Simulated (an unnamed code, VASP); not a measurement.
## Zn9O8 in VASP and in the unnamed code

```
CELL_PARAMETERS angstrom
-3.21900 -5.57547 0.00000
4.82850 -2.78774 0.00000
0.00000 0.00000 5.14890
ATOMIC_POSITIONS crystal
Zn 0.50000 0.33333 0.00000
Zn 0.50000 0.66667 0.50000
Zn 0.25000 0.83333 0.00000
Zn 0.25000 0.16667 0.50000
Zn 0.00000 0.33333 0.00000
Zn 0.00000 0.66667 0.50000
Zn 0.75000 0.83333 0.00000
Zn 0.75000 0.16667 0.50000
Zn 0.75921 0.65093 0.66817
O 0.50000 0.33333 0.38160
O 0.50000 0.66667 0.88160
O 0.25000 0.83333 0.38160
O 0.25000 0.16667 0.88160
O 0.00000 0.33333 0.38160
O 0.00000 0.66667 0.88160
O 0.75000 0.83333 0.38160
O 0.75000 0.16667 0.88160
```

Alike in both runs: task relaxation of the atoms; functional LDA; k mesh 2 × 2 × 2; occupations gaussian, width 0.05 eV; no spin polarisation.

```csv
,VASP,unnamed code
version,VASP 6.6.1,unnamed code
potentials or method,"VASP PAW LDA potentials, release 64 (Zn, O)","scalar-relativistic, plane waves, PAW"
plane-wave cutoff (eV),520,420
valence electrons in the cell,156,156
```

The unnamed code gave:

| Property | Result |
| --- | --- |
| gap on the k mesh at the Fermi level, each at its own relaxed structure (eV) | 0.64 |

Task: Which values does VASP return?

Result: gap on the k mesh at the Fermi level, each at its own relaxed structure (eV): 0.39.

The unnamed code warns that its potentials were made for another functional, while VASP's fit it. LDA's correlation is that of Perdew and Zunger in VASP and of Perdew and Wang (1992) in the unnamed code.

The k mesh is coarse, so the values compare programs but aren't converged.

Run times:

- unnamed code: 87 s of wall time on 2 threads of an Arm Neoverse V1, started by `dft run input.yaml --threads 2 --pin off --max-ram 5120MiB --backend cpu --events-out ev --progress --plain --runs-dir out`.

Each time is that of a single run on a host shared with other jobs, which can slow it. The unnamed code's time covers its whole relaxation, of 14 steps. The unnamed code was a development build. These times show the scale of the cost.
